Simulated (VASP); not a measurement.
A run of VASP 6.6.1 is set up as follows.

File POSCAR:

```
GeSe
1.0
    9.0000000000      0.0000000000      0.0000000000
    0.0000000000      9.0000000000      0.0000000000
    0.0000000000      0.0000000000     12.0000000000
Ge Se
1 1
Direct
    0.5014444400      0.5023333300      0.4138904600
    0.5014444400      0.5023333300      0.5917762100
```

Contents of INCAR.step1:

```
ISMEAR = 0
SIGMA = 0.03
LWAVE = T
LCHARG = T
ISIF = 0
NELM = 100
ALGO = Normal
PREC = Accurate
LASPH = T
LREAL = F
EDIFF = 1E-5
GGA_COMPAT = F
ENCUT = 450
EFERMI = MIDGAP
NELMDL = -8
GGA = PE
```

Contents of INCAR.step2:

```
METAGGA = R2SCAN
ISMEAR = 0
SIGMA = 0.03
LWAVE = F
LCHARG = F
ISIF = 0
NELM = 100
ALGO = All
PREC = Accurate
LASPH = T
LREAL = F
EDIFF = 1E-6
GGA_COMPAT = F
ENCUT = 450
EFERMI = MIDGAP
NELMDL = -8
LMIXTAU = T
ISTART = 1
ISEARCH = 1
```

Contents of KPOINTS:

```
k-points
0
Gamma
  1 1 1
```

Potentials or basis: VASP PAW PBE potentials, release 64 (Ge_d, Se).

Run with:

```sh
$ cat potpaw_PBE.64/Ge_d/POTCAR potpaw_PBE.64/Se/POTCAR > POTCAR
$ cp INCAR.step1 INCAR
$ mpirun -np 1 vasp_gam > vasp.out
$ cp INCAR.step2 INCAR
$ mpirun -np 1 vasp_gam > vasp.out
```

Problem. What does it give for the gap between the frontier levels?

Solution. 3.77 eV.

Forces in eV/Å, atoms in the order of the input:
```
Ge   0.000  0.000  0.003
Se   0.000  0.000 -0.003
```

Caveat: the PAW data sets were made with another functional, which shifts forces and pressure a little.

Time and hardware: the r2SCAN single point behind this (2 atoms in its input) needed 1.7 min on one MPI rank of Intel Xeon 6975P-C (Granite Rapids). The host was shared with other jobs.
